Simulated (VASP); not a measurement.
# SrMg2ZnSb2 (P1) in VASP: single point with PBE

Aim: the single point of SrMg2ZnSb2 with PBE.

Everything below comes from runs of VASP 6.6.1. Logs are shortened: lines on timing, memory, paths and dates and some standing lists are left out, and cuts for length are marked.

## (1) The cell of the first run

The typed cell holds 6 atoms: a = 5.041 Å, b = 5.004 Å, c = 8.380 Å, α = 90.21°, β = 89.89°, γ = 120.35°.

## (2) Single point, PBE, collinear spin, zero start

INCAR

```
SYSTEM = SrMg2ZnSb2
ALGO     = Normal         ! electronic algorithm
EDIFF    = 1E-6           ! SCF threshold, eV
ENCUT    = 520            ! plane-wave cutoff, eV
GGA      = PE             ! functional
GGA_COMPAT= .FALSE.      
ISIF     = 2              ! what is computed and relaxed
ISMEAR   = -1             ! smearing method
ISPIN    = 2              ! spin polarisation
LASPH    = .TRUE.         ! aspherical terms in the spheres
LCHARG   = .FALSE.        ! write CHGCAR
LORBIT   = 11             ! projections on sites
LREAL    = .FALSE.        ! projectors in reciprocal space
LWAVE    = .FALSE.        ! write WAVECAR
MAGMOM   = 0 0 0 0 0 0    ! initial moments
NBANDS   = 31             ! bands
NELM     = 200            ! most SCF steps
PREC     = Accurate       ! precision mode
SIGMA    = 0.01           ! smearing width, eV
```

KPOINTS

```
Automatic mesh
0
Gamma
  4 4 2
  0.5 0 0.5
```

POSCAR

```
SrMg2ZnSb2
1.0
    5.0406940000     -0.0049570000      0.0047040000
   -2.5246400000      4.3209140000     -0.0093780000
    0.0078370000     -0.0135150000      8.3797260000
Mg Sb Sr Zn
2 2 1 1
Direct
    0.3546840000      0.6767460000      0.6312760000
    0.6652110000      0.3446680000      0.3648980000
    0.3335730000      0.6643050000      0.2633900000
    0.6637890000      0.3238860000      0.7410260000
    0.9917680000      0.9992480000      0.9900860000
    0.8775190000      0.9292010000      0.4334210000
```

Potentials or basis: VASP PAW PBE potentials, release 64 (Mg, Sb, Sr_sv, Zn).

Launch:

```sh
cat potpaw_PBE.64/Mg/POTCAR potpaw_PBE.64/Sb/POTCAR potpaw_PBE.64/Sr_sv/POTCAR potpaw_PBE.64/Zn/POTCAR > POTCAR
mpirun -np 1 vasp_std > vasp.out
```

OUTCAR:

```text
SYSTEM = SrMg2ZnSb2
   EDIFF = 1E-6
   ENCUT = 520
   GGA = PE
   ISIF = 2
   ISMEAR = -1
   ISPIN = 2
   LASPH = .TRUE.
   LORBIT = 11
   LREAL = .FALSE.
   NELM = 200
   PREC = Accurate

 ion  position               nearest neighbor table
   1  0.355  0.677  0.631-   6 2.82   4 2.94   4 3.03   3 3.08   4 3.14   2 3.58   2 3.66   5 4.09
                             5 4.20   5 4.23
   2  0.665  0.345  0.365-   6 2.62   6 2.84   3 2.97   3 3.03   3 3.06   4 3.15   1 3.58   1 3.66
                             5 4.23   5 4.29   5 4.29
   3  0.334  0.664  0.263-   6 2.76   2 2.97   2 3.03   2 3.06   1 3.08   5 3.67   5 3.67   5 3.74

   4  0.664  0.324  0.741-   1 2.94   1 3.03   1 3.14   2 3.15   5 3.53   5 3.58   5 3.59
   5  0.992  0.999  0.990-   4 3.53   4 3.58   4 3.59   3 3.67   3 3.67   3 3.74   6 3.75   1 4.09
                             1 4.20   2 4.23   1 4.23   2 4.29   2 4.29
   6  0.878  0.929  0.433-   2 2.62   3 2.76   1 2.82   2 2.84   5 3.75

  LATTYP: Found a triclinic cell.
 ALAT       =     5.0044173359
 B/A-ratio  =     2.4007670196
 C/A-ratio  =     1.0072498543
 COS(alpha) =     0.0001183815
 COS(beta)  =     0.5053326749
 COS(gamma) =     0.6184457204

  Lattice vectors:

 A1 = (   2.5246400000,  -4.3209140000,   0.0093780000)
 A2 = (   0.0007490000,  -8.6233560000,  -8.3656740000)
 A3 = (   5.0406940000,  -0.0049570000,   0.0047040000)

Analysis of symmetry for initial positions (statically):
=====================================================================
 Subroutine PRICEL returns:
 Original cell was already a primitive cell.

 Routine SETGRP: Setting up the symmetry group for a
 triclinic supercell.

 Subroutine GETGRP returns: Found  1 space group operations
 (whereof  1 operations were pure point group operations)
 out of a pool of  2 trial point group operations.

The static configuration has the point symmetry C_1 .

Analysis of symmetry for dynamics (positions and initial velocities):
=====================================================================
 Subroutine PRICEL returns:
 Original cell was already a primitive cell.

 Routine SETGRP: Setting up the symmetry group for a
 triclinic supercell.

 Subroutine GETGRP returns: Found  1 space group operations
 (whereof  1 operations were pure point group operations)
 out of a pool of  2 trial point group operations.

The dynamic configuration has the point symmetry C_1 .

Analysis of structural, dynamic, and magnetic symmetry:
=====================================================================
 Subroutine PRICEL returns:
[... 145 lines left out ...]

 number of electron      36.0000006 magnetization       0.0000000

 number of electron      36.0000006 magnetization      -0.0000000

 Free energy of the ion-electron system (eV)
  ---------------------------------------------------
  ext. energy  EPLUGINS =         0.00000000
  ---------------------------------------------------
  free energy    TOTEN  =       -16.26721201 eV

  energy without entropy =      -16.26721201  energy(sigma->0) =      -16.26721201

 E-fermi :   3.7245     XC(G=0):  -8.5774

 val. band max:        3.4902002118   @ k =  -0.1250   0.0000   0.2500
 cond. band min:       3.9427584887   @ k =   0.1250   0.0000   0.2500
 fundamental gap:      0.4525582769
 Fermi energy:         3.7245048198

 spin component 1

 k-point     1 :       0.1250    0.0000    0.2500
  band No.  band energies     occupation
      1     -33.0822      1.00000
      2     -15.0541      1.00000
      3     -15.0441      1.00000
      4     -15.0335      1.00000
      5      -6.3001      1.00000
      6      -5.5570      1.00000
[... 517 lines left out ...]
     29       7.8270      0.00000
     30       8.7723      0.00000
 Fermi energy:         3.7245048198

 spin component 2

 k-point     1 :       0.1250    0.0000    0.2500
  band No.  band energies     occupation
      1     -33.0822      1.00000
      2     -15.0541      1.00000
      3     -15.0441      1.00000
      4     -15.0335      1.00000
      5      -6.3001      1.00000
      6      -5.5570      1.00000
[... 517 lines left out ...]
     29       7.8270      0.00000
     30       8.7723      0.00000
 [bands above 30 left out]

------------------------ aborting loop because EDIFF is reached ----------------------------------------

  FORCE on cell =-STRESS in cart. coord.  units (eV):
  Direction    XX          YY          ZZ          XY          YZ          ZX
  --------------------------------------------------------------------------------------
  -------------------------------------------------------------------------------------
  Total       -1.4434379     -1.3245714     -4.3065033      0.2294464      0.4705297      0.4885428
  in kB      -12.6783883    -11.6343278    -37.8260265      2.0153346      4.1328817      4.2910994
  external PRESSURE =     -20.7129142 kB  Pullay stress =       0.0000000 kB

 VOLUME and BASIS-vectors are now :
 -----------------------------------------------------------------------------
  energy-cutoff  :      520.00
  volume of cell :      182.41
      direct lattice vectors                 reciprocal lattice vectors
     5.040694000 -0.004957000  0.004704000     0.198499434  0.115980004  0.000001412
    -2.524640000  4.320914000 -0.009378000     0.000227373  0.231566177  0.000373262
     0.007837000 -0.013515000  8.379726000    -0.000111174  0.000194047  0.119336061

 POSITION                                       TOTAL-FORCE (eV/Angst)
 -----------------------------------------------------------------------------------
      0.08426      2.91387      5.28524        -0.382585     -0.314142      0.028826
      2.48582      1.48105      3.05764        -0.020700     -0.526140      0.055977
      0.00637      2.86519      2.20248        -0.627727     -0.246295     -0.362073
      2.53407      1.38618      6.20968         0.027256      0.142143     -0.171181
      2.48422      4.29937      8.29194         0.068823     -0.004922      0.020946
      2.08080      4.00479      3.62736         0.934934      0.949356      0.427506
 -----------------------------------------------------------------------------------
    total drift:                               -0.000038     -0.000290      0.000385

  FREE ENERGIE OF THE ION-ELECTRON SYSTEM (eV)
  ---------------------------------------------------
  free  energy   TOTEN  =       -16.2672120083 eV

  energy  without entropy=      -16.2672120083  energy(sigma->0) =      -16.26721201

 total charge

# of ion       s       p       d       tot
------------------------------------------
    1        0.173   0.105   0.018   0.295
    2        0.177   0.117   0.021   0.316
    3        1.150   1.302   0.018   2.470
    4        1.130   1.313   0.008   2.451
    5        2.009   5.746   0.150   7.905
    6        0.781   0.253   9.714  10.748
--------------------------------------------------
tot          5.420   8.836   9.929  24.185

 magnetization (x)

# of ion       s       p       d       tot
------------------------------------------
    1       -0.000  -0.000   0.000  -0.000
    2       -0.000  -0.000   0.000  -0.000
    3       -0.000  -0.000  -0.000  -0.000
    4       -0.000  -0.000   0.000  -0.000
    5        0.000  -0.000  -0.000  -0.000
    6       -0.000  -0.000  -0.000  -0.000
--------------------------------------------------
tot         -0.000  -0.000  -0.000  -0.000
```

stdout:

```text
POSCAR found type information on POSCAR MgSbSrZn
 POSCAR found :  4 types and       6 ions
 scaLAPACK will be used
 LDA part: xc-table for (Slater+PW92), standard interpolation
 POSCAR, INCAR and KPOINTS ok, starting setup
 FFT: planning ... GRIDC
 FFT: planning ... GRID_SOFT
 FFT: planning ... GRID
 WAVECAR not read
 entering main loop
```

Wall time 3.9 min (1 thread of Intel Xeon (Emerald Rapids), shared host); peak memory 0.48 GiB.

Results:

```
Free energy                                           : -16.2672 eV
Pressure                                              : -2.1 GPa
Largest force                                         : 1.399 eV/Å
Band gap on the k mesh                                : 0.45 eV
Net moment                                            : 0.00 μB per cell
Valence electrons inside the program's atomic spheres : Mg 0.29, 0.32; Sb 2.47, 2.45; Sr 7.91; Zn 10.75
```

Forces in eV/Å, atoms in the order of the input:
```
Mg  -0.383 -0.314  0.029
Mg  -0.021 -0.526  0.056
Sb  -0.628 -0.246 -0.362
Sb   0.027  0.142 -0.171
Sr   0.069 -0.005  0.021
Zn   0.935  0.949  0.428
```

Caveat: spin-orbit coupling is left out, which moves the levels of the heavy elements; a shifted mesh leaves out Γ, where band edges can lie; forces of over 1 eV/Å act on the atoms, so gaps and moduli don't describe the material at rest.
